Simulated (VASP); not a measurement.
**Ti5Si: single point with PBE**

Ti5Si:

```
Ti Si
1.0
     2.52425    1.45737    4.43836
    -2.52425    1.45737    4.43836
     0.00000   -2.91475    4.43836
Ti Si
5 1
Direct
  0.15136 0.15136 0.15136
  0.60456 0.39544 0.00000
  0.00000 0.60456 0.39544
  0.84864 0.84864 0.84864
  0.39544 0.00000 0.60456
  0.50000 0.50000 0.50000
```

* Program: VASP 6.6.1
* Task: single point
* Functional: PBE
* Potentials or basis: VASP PAW PBE potentials, release 64 (Ti_sv, Si)
* Cutoff: 520 eV
* k mesh: 12 × 12 × 12
* Occupations: gaussian, width 0.15 eV
* Spin: no spin polarisation
* Dipole correction: no
* Further INCAR settings: ALGO = Fast; EDIFF = 1e-06; NBANDS = 41

* Pressure: -0.2 GPa
* Largest force: 0.016 eV/Å
* Band gap on the k mesh: zero (bands 32 and 33 overlap by 0.59 eV)

Forces on the atoms (eV/Å):
```
Ti   0.000  0.000 -0.016
Ti   0.000  0.000  0.000
Ti   0.000  0.000  0.000
Ti   0.000  0.000  0.016
Ti   0.000  0.000  0.000
Si   0.000  0.000  0.000
```

Levels at points of the mesh, in eV from the Fermi level:
```
           k point  band 29  band 30  band 31  band 32  band 33  band 34  band 35  band 36
(0.00, 0.00, 0.00)    -0.90    -0.90    -0.73    -0.11    -0.05    -0.05     1.06     1.06
(0.50, 0.00, 0.00)    -1.09    -0.74    -0.52     0.37     0.55     0.58     0.72     0.75
(0.50, 0.50, 0.00)    -1.30    -0.56    -0.37    -0.11    -0.06     0.65     0.71     0.99
(0.50, 0.50, 0.50)    -0.82    -0.58    -0.58    -0.15     0.26     0.26     0.87     1.28
```

Run time: 37 min on 1 thread of Intel Xeon 8481C (shared host), peak memory 0.66 GiB.
